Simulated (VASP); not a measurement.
# Se (P3_121) in VASP: further runs, part 2 of 3

VASP 6.6.1. The steps go on from the part before.

## 3. Single point, PBEsol

This run uses another cell than the first one, of 26.72 Å³/atom.

Contents of INCAR:

```
SYSTEM = Se
ALGO = Normal
EDIFF = 1E-6
ENCUT = 500
GGA = PS
GGA_COMPAT = .False.
ISIF = 2
ISMEAR = 0
LASPH = .True.
LCHARG = .False.
LREAL = .False.
LWAVE = .False.
NBANDS = 16
NELM = 120
PREC = Accurate
SIGMA = 0.01
```

Contents of KPOINTS:

```
k-points
0
Gamma
  5 5 4
  0 0 0
```

Contents of POSCAR:

```
Se
1.0
    4.3368957613      0.0000000000      0.0000000000
   -2.1684478807      3.7558617857      0.0000000000
    0.0000000000      0.0000000000      4.9203533607
Se
3
Direct
    0.2254000000      0.0000000000      0.3333333333
    0.0000000000      0.2254000000      0.6666666667
    0.7746000000      0.7746000000      0.0000000000
```

Potentials or basis: VASP PAW PBE potentials, release 64 (Se).

Run with:

```console
$ cat potpaw_PBE.64/Se/POTCAR > POTCAR
$ mpirun -np 1 vasp_std > vasp.out
```

OUTCAR:

```text
SYSTEM = Se
   EDIFF = 1E-6
   ENCUT = 500
   GGA = PS
   ISIF = 2
   ISMEAR = 0
   LASPH = .True.
   LREAL = .False.
   NELM = 120
   PREC = Accurate

 ion  position               nearest neighbor table
   1  0.225  0.000  0.333-   3 2.36   2 2.36
   2  0.000  0.225  0.667-   3 2.36   1 2.36
   3  0.775  0.775  0.000-   2 2.36   1 2.36

  LATTYP: Found a hexagonal cell.
 ALAT       =     4.3368957613
 C/A-ratio  =     1.1345334616

  Lattice vectors:

 A1 = (   4.3368957613,   0.0000000000,   0.0000000000)
 A2 = (  -2.1684478807,   3.7558617857,   0.0000000000)
 A3 = (   0.0000000000,   0.0000000000,   4.9203533607)

Analysis of symmetry for initial positions (statically):
=====================================================================
 Subroutine PRICEL returns:
 Original cell was already a primitive cell.

 Routine SETGRP: Setting up the symmetry group for a
 hexagonal supercell.

 Subroutine GETGRP returns: Found  6 space group operations
 (whereof  2 operations were pure point group operations)
 out of a pool of 24 trial point group operations.

[... 158 lines left out ...]

 E-fermi :   2.8668     XC(G=0):  -9.1236

 val. band max:        2.7602873799   @ k =   0.4000   0.2000   0.5000
 cond. band min:       3.9049016915   @ k =   0.0000   0.0000   0.5000
 fundamental gap:      1.1446143116
 Fermi energy:         2.8667546218

 k-point     1 :       0.0000    0.0000    0.0000
  band No.  band energies     occupation
      1     -13.2674      2.00000
      2      -9.0170      2.00000
      3      -9.0170      2.00000
      4      -1.1324      2.00000
      5      -1.1324      2.00000
      6      -1.1104      2.00000
[... 300 lines left out ...]
      3      -7.8482      2.00000
      4      -3.2077      2.00000
      5      -2.1823      2.00000
      6      -2.1094      2.00000
[... 8 lines left out ...]
     15      11.4458      0.00000
     16      11.6079      0.00000

------------------------ aborting loop because EDIFF is reached ----------------------------------------

  FORCE on cell =-STRESS in cart. coord.  units (eV):
  Direction    XX          YY          ZZ          XY          YZ          ZX
  --------------------------------------------------------------------------------------
  -------------------------------------------------------------------------------------
  Total        0.4141388      0.4141388      1.5627768     -0.0000000      0.0000000     -0.0000000
  in kB        8.2788811      8.2788806     31.2408370     -0.0000000      0.0000000     -0.0000000
  external PRESSURE =      15.9328662 kB  Pullay stress =       0.0000000 kB

 VOLUME and BASIS-vectors are now :
 -----------------------------------------------------------------------------
  energy-cutoff  :      500.00
  volume of cell :       80.15
      direct lattice vectors                 reciprocal lattice vectors
     4.336895761  0.000000000  0.000000000     0.230579672  0.133125240  0.000000000
    -2.168447881  3.755861786  0.000000000     0.000000000  0.266250479  0.000000000
     0.000000000  0.000000000  4.920353361     0.000000000  0.000000000  0.203237436

 POSITION                                       TOTAL-FORCE (eV/Angst)
 -----------------------------------------------------------------------------------
      0.97754      0.00000      1.64012         0.556197      0.000000     -0.000000
     -0.48877      0.84657      3.28024        -0.278099      0.481681     -0.000000
      1.67968      2.90929      0.00000        -0.278099     -0.481681      0.000000
 -----------------------------------------------------------------------------------
    total drift:                                0.000000     -0.000000     -0.000000

  FREE ENERGIE OF THE ION-ELECTRON SYSTEM (eV)
  ---------------------------------------------------
  free  energy   TOTEN  =       -11.4742075253 eV

  energy  without entropy=      -11.4742075253  energy(sigma->0) =      -11.47420753
```

OSZICAR:

```text
N       E                     dE             d eps       ncg     rms          rms(c)
DAV:   1     0.791814494968E+02    0.79181E+02   -0.70933E+03   544   0.909E+02
DAV:   2    -0.641558390229E+01   -0.85597E+02   -0.80543E+02   688   0.158E+02
DAV:   3    -0.115415606379E+02   -0.51260E+01   -0.51072E+01   712   0.426E+01
DAV:   4    -0.115744938140E+02   -0.32933E-01   -0.32930E-01   720   0.408E+00
DAV:   5    -0.115747196988E+02   -0.22588E-03   -0.22588E-03   680   0.330E-01    0.729E+00
DAV:   6    -0.115029156045E+02    0.71804E-01   -0.35358E-02   696   0.115E+00    0.449E+00
DAV:   7    -0.114749333883E+02    0.27982E-01   -0.71579E-02   608   0.159E+00    0.193E-01
DAV:   8    -0.114741395272E+02    0.79386E-03   -0.83394E-03   600   0.554E-01    0.894E-02
DAV:   9    -0.114741923796E+02   -0.52852E-04   -0.24999E-04   776   0.100E-01    0.297E-02
DAV:  10    -0.114742065118E+02   -0.14132E-04   -0.23827E-05   616   0.321E-02    0.599E-03
DAV:  11    -0.114742076864E+02   -0.11746E-05   -0.46896E-06   728   0.127E-02    0.334E-03
DAV:  12    -0.114742075253E+02    0.16107E-06   -0.97874E-07   392   0.629E-03
   1 F= -.11474208E+02 E0= -.11474208E+02  d E =-.200036E-52
```

stdout:

```text
POSCAR found type information on POSCAR Se
 POSCAR found :  1 types and       3 ions
 scaLAPACK will be used
 -----------------------------------------------------------------------------
|                                                                             |
|                                                                             |
|     You enforced a specific xc type in the INCAR file but a different       |
|     I HOPE YOU KNOW WHAT YOU ARE DOING!                                     |
|                                                                             |
 -----------------------------------------------------------------------------

 LDA part: xc-table for (Slater+PW92), standard interpolation
 POSCAR, INCAR and KPOINTS ok, starting setup
 FFT: planning ... GRIDC
 FFT: planning ... GRID_SOFT
 FFT: planning ... GRID
 WAVECAR not read
 entering main loop
```

Wall time 11 s (1 thread of Intel Xeon 8481C, shared host); peak memory 0.18 GiB.

Results:

```
Free energy            : -11.4742 eV
Pressure               : 1.6 GPa
Largest force          : 0.556 eV/Å
Band gap on the k mesh : 1.14 eV (least direct gap 1.32 eV)
```

Forces in eV/Å, atoms in the order of the input:
```
Se   0.556  0.000  0.000
Se  -0.278  0.482  0.000
Se  -0.278 -0.482  0.000
```

Levels at points of the mesh, in eV from the valence-band top:
```
           k point  band 6  band 7  band 8  band 9  band 10  band 11  band 12  band 13
(0.00, 0.00, 0.00)   -3.87   -2.13   -2.13   -0.42     1.89     1.89     2.15     6.03
(0.00, 0.00, 0.50)   -3.45   -1.62   -1.62   -1.16     1.14     1.14     1.25     6.10
```

Caveat: the PAW data sets were made with another functional, which shifts forces and pressure a little. A k mesh can miss the band edges.

## 4. Single point, PBEsol

This run uses another cell than the first one, of 29.17 Å³/atom.

Contents of INCAR:

```
ALGO = Normal
EDIFF = 1E-6
ENCUT = 500
GGA = PS
GGA_COMPAT = False
ISIF = 2
ISMEAR = 0
LASPH = True
LCHARG = True
LELF = True
LREAL = False
LVHAR = True
LWAVE = False
NBANDS = 16
NELM = 120
PREC = Accurate
SIGMA = 0.01
```

Contents of KPOINTS:

```
k-points
0
Gamma
  5 5 4
```

Contents of POSCAR:

```
Se
1.0
    4.4657891875      0.0000000000      0.0000000000
   -2.2328945937      3.8674867636      0.0000000000
    0.0000000000      0.0000000000      5.0665872656
Se
3
Direct
    0.2254000000      0.0000000000      0.3333333333
    0.0000000000      0.2254000000      0.6666666667
    0.7746000000      0.7746000000      0.0000000000
```

Run with:

```console
$ cat potpaw_PBE.64/Se/POTCAR > POTCAR
$ mpirun -np 1 vasp_std > vasp.out
```

It took 21 s on 1 thread of Intel Xeon 8481C, shared host; peak memory 0.21 GiB.

It converged, with:

| Item | Value |
| --- | --- |
| Free energy | -11.4334 eV |
| Pressure | -3.0 GPa |
| Largest force | 0.323 eV/Å |
| Band gap on the k mesh | 1.21 eV (least direct gap 1.22 eV) |

Forces in eV/Å, atoms in the order of the input:
```
Se  -0.323  0.000  0.000
Se   0.161 -0.279  0.000
Se   0.161  0.279  0.000
```

Stress tensor (GPa, compression positive):
```
-2.85  0.00  0.00
 0.00 -2.85  0.00
 0.00  0.00 -3.33
```

Levels at points of the mesh, in eV from the valence-band top:
```tsv
k point	band 5	band 6	band 7	band 8	band 9	band 10	band 11	band 12	band 13	band 14
(0.00, 0.00, 0.00)	-3.61	-3.43	-1.77	-1.77	-0.28	1.79	1.79	2.14	5.86	6.54
(0.00, 0.00, 0.50)	-3.13	-3.13	-1.32	-1.32	-0.94	1.21	1.21	1.28	6.40	7.32
```

Caveat: the cell stands under tension; the PAW data sets were made with another functional, which shifts forces and pressure a little. A k mesh can miss the band edges.

[end of part 2 of 3]
